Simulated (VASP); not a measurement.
# KBr (P1) in VASP: single point with PBEsol

Aim: the single point of KBr with PBEsol.

Everything below comes from runs of VASP 6.6.1. Logs are shortened: lines on timing, memory, paths and dates and some standing lists are left out, and cuts for length are marked.

### Step 1. The cell of the first run

The typed cell holds 16 atoms: a = 9.341 Å, b = 9.341 Å, c = 9.341 Å, α = 60.00°, β = 60.00°, γ = 60.00°.

### Step 2. Single point, PBEsol

The input, INCAR:

```
PREC = Accurate ; ENCUT = 520
EDIFF = 1E-7 ; ISMEAR = -1
SIGMA = 0.02 ; LREAL = Auto
LASPH = T ; NELM = 60
ALGO = Normal ; ISIF = 2
LWAVE = F ; LCHARG = T
GGA = PS ; LELF = T
LVHAR = T ; NBANDS = 78
```

The input, KPOINTS:

```
Automatic mesh
0
Gamma
  2 2 2
```

The input, POSCAR:

```
KBr
1.0
    0.0000000000      6.6048773656      6.6048773656
    6.6048773656      0.0000000000      6.6048773656
    6.6048773656      6.6048773656      0.0000000000
K Br
8 8
Direct
    0.0047250688     -0.0102063212      0.0064986067
    0.0118320138      0.0052199304      0.4900181821
    0.0070798438      0.5032171403     -0.0061200985
   -0.0121780459      0.4982715526      0.5133578282
    0.5109510462     -0.0103926229      0.0048872974
    0.5108184926      0.0007994849      0.4935037124
    0.4904781453      0.5001927844      0.0053705766
    0.4942627727      0.4932591204      0.5112726267
    0.2501222821      0.2519301885      0.2401843232
    0.2561142935      0.2469864934      0.7432328003
    0.2504722508      0.7475084285      0.2508869443
    0.2497095568      0.7467106090      0.7547913041
    0.7407468344      0.2606623719      0.2530367950
    0.7511750371      0.2485790287      0.7493618316
    0.7456968127      0.7532591030      0.2473299517
    0.7471704207      0.7539729694      0.7519826221
```

Potentials or basis: VASP PAW PBE potentials, release 64 (K_sv, Br).

Command:

```bash
$ cat potpaw_PBE.64/K_sv/POTCAR potpaw_PBE.64/Br/POTCAR > POTCAR
$ mpirun -np 1 vasp_std > vasp.out
```

OUTCAR:

```text
PREC = Accurate
   ENCUT = 520
   EDIFF = 1E-7
   ISMEAR = -1
   LREAL = Auto
   LASPH = T
   NELM = 60
   ISIF = 2
   GGA = PS

 ion  position               nearest neighbor table
   1  0.005  0.990  0.006-  11 3.24  12 3.27  15 3.28
   2  0.012  0.005  0.490-   9 3.20  11 3.28
   3  0.007  0.503  0.994-  12 3.21   9 3.23
   4  0.988  0.498  0.513-  14 3.21  16 3.27  10 3.30
   5  0.511  0.990  0.005-  15 3.15  16 3.23   9 3.29  14 3.30
   6  0.511  0.001  0.494-  13 3.24  15 3.26  16 3.27  10 3.28
   7  0.490  0.500  0.005-   9 3.23  12 3.25  11 3.26  13 3.29
   8  0.494  0.493  0.511-  10 3.20  13 3.24  14 3.27  12 3.28
   9  0.250  0.252  0.240-   2 3.20   7 3.23   3 3.23   5 3.29
  10  0.256  0.247  0.743-   8 3.20   6 3.28   4 3.30
  11  0.250  0.748  0.251-   1 3.24   7 3.26   2 3.28
  12  0.250  0.747  0.755-   3 3.21   7 3.25   1 3.27   8 3.28
  13  0.741  0.261  0.253-   6 3.24   8 3.24   7 3.29
  14  0.751  0.249  0.749-   4 3.21   8 3.27   5 3.30
  15  0.746  0.753  0.247-   5 3.15   6 3.26   1 3.28
  16  0.747  0.754  0.752-   5 3.23   4 3.27   6 3.27

  LATTYP: Found a face centered cubic cell.
 ALAT       =    13.2097547312

  Lattice vectors:

 A1 = (   0.0000000000,   6.6048773656,   6.6048773656)
 A2 = (   6.6048773656,   0.0000000000,   6.6048773656)
 A3 = (   6.6048773656,   6.6048773656,   0.0000000000)

Analysis of symmetry for initial positions (statically):
=====================================================================
 Subroutine PRICEL returns:
 Original cell was already a primitive cell.

 Routine SETGRP: Setting up the symmetry group for a
 face centered cubic supercell.

 Subroutine GETGRP returns: Found  1 space group operations
 (whereof  1 operations were pure point group operations)
 out of a pool of 48 trial point group operations.

The static configuration has the point symmetry C_1 .

Analysis of symmetry for dynamics (positions and initial velocities):
=====================================================================
 Subroutine PRICEL returns:
 Original cell was already a primitive cell.

 Routine SETGRP: Setting up the symmetry group for a
 face centered cubic supercell.

 Subroutine GETGRP returns: Found  1 space group operations
 (whereof  1 operations were pure point group operations)
 out of a pool of 48 trial point group operations.

The dynamic configuration has the point symmetry C_1 .

 Subroutine INISYM returns: Found  1 space group operations
 (whereof  1 operations are pure point group operations),
 and found     1 'primitive' translations

----------------------------------------------------------------------------------------

                                     Primitive cell

  volume of cell :     576.2677

  direct lattice vectors                    reciprocal lattice vectors
     0.000000000  6.604877366  6.604877366    -0.075701633  0.075701633  0.075701633
     6.604877366  0.000000000  6.604877366     0.075701633 -0.075701633  0.075701633
     6.604877366  6.604877366  0.000000000     0.075701633  0.075701633 -0.075701633

  length of vectors
     9.340707148  9.340707148  9.340707148     0.131119074  0.131119074  0.131119074

  position of ions in fractional coordinates (direct lattice)
     0.004725069  0.989793679  0.006498607
     0.011832014  0.005219930  0.490018182
     0.007079844  0.503217140  0.993879902
     0.987821954  0.498271553  0.513357828
     0.510951046  0.989607377  0.004887297
     0.510818493  0.000799485  0.493503712
[... 8 lines left out ...]
     0.745696813  0.753259103  0.247329952
     0.747170421  0.753972969  0.751982622

  ion indices of the primitive-cell ions
   primitive index   ion index
                 1           1
                 2           2
                 3           3
                 4           4
                 5           5
                 6           6
[... 8 lines left out ...]
                15          15
                16          16

----------------------------------------------------------------------------------------

 KPOINTS: Automatic mesh

Automatic generation of k-mesh.
 Grid dimensions read from file:
 generate k-points for:    2    2    2

 Generating k-lattice:

  Cartesian coordinates                     Fractional coordinates (reciprocal lattice)
    -0.037850816  0.037850816  0.037850816     0.500000000  0.000000000  0.000000000
     0.037850816 -0.037850816  0.037850816     0.000000000  0.500000000  0.000000000
     0.037850816  0.037850816 -0.037850816     0.000000000  0.000000000  0.500000000

  Length of vectors
     0.065559537  0.065559537  0.065559537

  Shift w.r.t. Gamma in fractional coordinates (k-lattice)
     0.000000000  0.000000000  0.000000000

 Subroutine IBZKPT returns following result:
 ===========================================

 Found      8 irreducible k-points:

 Following reciprocal coordinates:
            Coordinates               Weight
  0.000000  0.000000  0.000000      1.000000
  0.500000  0.000000  0.000000      1.000000
  0.000000  0.500000  0.000000      1.000000
  0.000000  0.000000  0.500000      1.000000
  0.500000  0.500000  0.500000      1.000000
  0.500000  0.500000  0.000000      1.000000
  0.000000  0.500000  0.500000      1.000000
  0.500000  0.000000  0.500000      1.000000
   k-points           NKPTS =      8   k-points in BZ     NKDIM =      8   number of bands    NBANDS=     78
   number of dos      NEDOS =    301   number of ions     NIONS =     16
   total plane-waves  NPLWV = 343000
   dimension x,y,z NGX =    70 NGY =   70 NGZ =   70
   dimension x,y,z NGXF=   140 NGYF=  140 NGZF=  140
   ions per type =               8   8
   NGX,Y,Z   is equivalent  to a cutoff of  12.46, 12.46, 12.46 a.u.
   NGXF,Y,Z  is equivalent  to a cutoff of  24.92, 24.92, 24.92 a.u.
 SYSTEM =  unknown system
   PREC   = accura    normal or accurate (medium, high low for compatibility)
   ISTART =      0    job   : 0-new  1-cont  2-samecut
   ICHARG =      2    charge: 1-file 2-atom 10-const
   ISPIN  =      1    spin polarized calculation?
   LNONCOLLINEAR =      F non collinear calculations
   LSORBIT =      F    spin-orbit coupling
   LASPH  =      T    aspherical Exc in radial PAW
   ENCUT  =  520.0 eV  38.22 Ry    6.18 a.u.  17.37 17.37 17.37*2*pi/ulx,y,z
   NELM   =     60;   NELMIN=  2; NELMDL= -5     # of ELM steps
   EDIFF  = 0.1E-06   stopping-criterion for ELM
   LREAL  =      T    real-space projection
   EDIFFG = 0.1E-05   stopping-criterion for IOM
   NSW    =      0    number of steps for IOM
   IBRION =     -1    ionic relax: 0-MD 1-quasi-New 2-CG
   NFREE  =      0    steps in history (QN), initial steepest desc. (CG)
   ISIF   =      2    stress and relaxation
   ISYM   =      2    0-nonsym 1-usesym 2-fastsym
   POTIM  = 0.5000    time-step for ionic-motion
   TEBEG  =    0.0;   TEEND  =   0.0 temperature during run
   PSTRESS=    0.0 pullay stress
   NELECT =     128.0000    total number of electrons
   NUPDOWN=      -1.0000    fix difference up-down
   EMIN   =  10.00;   EMAX   =-10.00  energy-range for DOS
   EFERMI =   0.00;   METHOD = LEGACY
   ISMEAR =    -1;   SIGMA  =   0.02  broadening in eV -4-tet -1-fermi 0-gaus
   EFERMI_NEDOS =   21; number of points for ismear=-14 and -15
   IALGO  =     38    algorithm
   IMIX   =      4    mixing-type and parameters
     AMIX     =   0.40;   BMIX     =  1.00
     AMIX_MAG =   1.60;   BMIX_MAG =  1.00
  volume/ion in A,a.u.               =      36.02       243.05
  Fermi-wavevector in a.u.,A,eV,Ry     =   0.991448  1.873566 13.374115  0.982970
  Thomas-Fermi vector in A             =   2.123190
   LORBIT       =      0    0 simple, 1 ext, 2 COOP (PROOUT), +10 PAW based schemes
   GGA     = PS    functional components
   LHFCALC =     F    Hartree Fock is set to
   AEXX    =    0.0000 exact exchange contribution
   IVDW    =     0    specifies the selected vdW correction
   LEPSILON=     F    determine dielectric tensor
   LRPA    =     F    only Hartree local field effects (RPA)
 non-spin polarized calculation
  energy-cutoff  :      520.00
  volume of cell :      576.27
 maximum number of plane-waves:     15593
 NGX is ok and might be reduce to    70

 number of electron     127.9999998 magnetization

 Free energy of the ion-electron system (eV)
  ---------------------------------------------------
  ext. energy  EPLUGINS =         0.00000000
  ---------------------------------------------------
  free energy    TOTEN  =       -51.59003952 eV

  energy without entropy =      -51.59003952  energy(sigma->0) =      -51.59003952

 E-fermi :  -1.3096     XC(G=0):  -7.5333

 val. band max:       -1.8288484911   @ k =   0.0000   0.0000   0.0000
 cond. band min:       2.4376585499   @ k =   0.0000   0.0000   0.0000
 fundamental gap:      4.2665070410
 Fermi energy:        -1.3096018839

 k-point     1 :       0.0000    0.0000    0.0000
  band No.  band energies     occupation
      1     -29.5032      2.00000
      2     -29.5009      2.00000
      3     -29.4839      2.00000
      4     -29.4550      2.00000
      5     -29.4369      2.00000
      6     -29.4093      2.00000
[... 68 lines left out ...]
     75       5.2459      0.00000
     76       5.6888      0.00000

 k-point     2 :       0.5000    0.0000    0.0000
  band No.  band energies     occupation
      1     -29.5031      2.00000
      2     -29.5009      2.00000
      3     -29.4839      2.00000
      4     -29.4551      2.00000
      5     -29.4368      2.00000
      6     -29.4094      2.00000
[... 68 lines left out ...]
     75       5.5657      0.00000
     76       5.5902      0.00000

 k-point     3 :       0.0000    0.5000    0.0000
  band No.  band energies     occupation
      1     -29.5025      2.00000
      2     -29.5015      2.00000
      3     -29.4839      2.00000
      4     -29.4550      2.00000
      5     -29.4369      2.00000
      6     -29.4093      2.00000
[... 384 lines left out ...]
     75       5.4331      0.00000
     76       5.4693      0.00000

 k-point     8 :       0.5000    0.0000    0.5000
  band No.  band energies     occupation
      1     -29.5026      2.00000
      2     -29.5015      2.00000
      3     -29.4839      2.00000
      4     -29.4550      2.00000
      5     -29.4368      2.00000
      6     -29.4093      2.00000
[... 68 lines left out ...]
     75       5.4362      0.00000
     76       5.4478      0.00000
 [bands above 76 left out]

------------------------ aborting loop because EDIFF is reached ----------------------------------------

  FORCE on cell =-STRESS in cart. coord.  units (eV):
  Direction    XX          YY          ZZ          XY          YZ          ZX
  --------------------------------------------------------------------------------------
  -------------------------------------------------------------------------------------
  Total       -0.9406617     -0.8472138     -0.7720322      0.0169624      0.0027027      0.0222821
  in kB       -2.6152896     -2.3554796     -2.1464548      0.0471600      0.0075142      0.0619501
  external PRESSURE =      -2.3724080 kB  Pullay stress =       0.0000000 kB

 VOLUME and BASIS-vectors are now :
 -----------------------------------------------------------------------------
  energy-cutoff  :      520.00
  volume of cell :      576.27
      direct lattice vectors                 reciprocal lattice vectors
     0.000000000  6.604877366  6.604877366    -0.075701633  0.075701633  0.075701633
     6.604877366  0.000000000  6.604877366     0.075701633 -0.075701633  0.075701633
     6.604877366  6.604877366  0.000000000     0.075701633  0.075701633 -0.075701633

 POSITION                                       TOTAL-FORCE (eV/Angst)
 -----------------------------------------------------------------------------------
      6.58039      0.07413      6.56867         0.071777     -0.092907      0.078087
      3.27099      3.31466      0.11263         0.043867     -0.026985     -0.134661
      9.88814      6.61122      3.37045        -0.004937     -0.059275     -0.132291
      6.68169      9.91511      9.81547        -0.081179     -0.008341      0.104688
      6.56852      3.40705      9.91100         0.020033     -0.186970     -0.006736
      3.26481      6.63342      3.37917         0.052629     -0.047218     -0.081346
[... 8 lines left out ...]
      6.60877      6.55882      9.90042        -0.006964      0.175546     -0.025095
      9.94665      9.90172      9.91487        -0.077895      0.017338      0.023034
 -----------------------------------------------------------------------------------
    total drift:                               -0.027673      0.008478     -0.004126

  FREE ENERGIE OF THE ION-ELECTRON SYSTEM (eV)
  ---------------------------------------------------
  free  energy   TOTEN  =       -51.5900395249 eV

  energy  without entropy=      -51.5900395249  energy(sigma->0) =      -51.59003952
```

Run time: 7.9 min. Hardware: 1 thread of AMD EPYC 9R45 (Zen 5), shared host; peak memory 0.74 GiB.

What came out:

```yaml
Free_energy: -51.5900 eV
Pressure: -0.2 GPa
Largest_force: 0.188 eV/Å
Band_gap_on_the_k_mesh: 4.27 eV
```

Forces in eV/Å, atoms in the order of the input:
```
K    0.072 -0.093  0.078
K    0.044 -0.027 -0.135
K   -0.005 -0.059 -0.132
K   -0.081 -0.008  0.105
K    0.020 -0.187 -0.007
K    0.053 -0.047 -0.081
K   -0.044  0.064  0.095
K   -0.017 -0.038  0.104
Br   0.064  0.099  0.000
Br   0.069  0.024 -0.108
Br   0.047  0.029 -0.043
Br  -0.009 -0.061  0.102
Br  -0.136  0.052  0.059
Br   0.009  0.061 -0.035
Br  -0.007  0.176 -0.025
Br  -0.078  0.017  0.023
```

Levels at points of the mesh, in eV from the valence-band top:
```tsv
k point	band 61	band 62	band 63	band 64	band 65	band 66	band 67	band 68
(0.00, 0.00, 0.00)	-0.26	-0.01	0.00	0.00	4.27	5.75	5.75	5.75
(0.50, 0.00, 0.00)	-0.19	-0.18	-0.16	-0.15	5.52	5.54	6.48	6.51
(0.00, 0.50, 0.00)	-0.21	-0.18	-0.16	-0.14	5.52	5.53	6.48	6.50
(0.00, 0.00, 0.50)	-0.19	-0.18	-0.17	-0.17	5.52	5.53	6.49	6.50
(0.50, 0.50, 0.50)	-0.22	-0.21	-0.15	-0.14	5.51	5.54	6.48	6.49
(0.50, 0.50, 0.00)	-0.17	-0.16	-0.16	-0.16	5.74	5.75	6.39	6.44
(0.00, 0.50, 0.50)	-0.18	-0.17	-0.16	-0.15	5.74	5.76	6.41	6.43
(0.50, 0.00, 0.50)	-0.17	-0.17	-0.16	-0.15	5.74	5.75	6.41	6.43
```

Caveat: the atoms stand as in a frame of molecular dynamics; the PAW data sets were made with another functional, which shifts forces and pressure a little. Expect the measured gap to be larger: semilocal functionals such as PBEsol lack the derivative discontinuity.
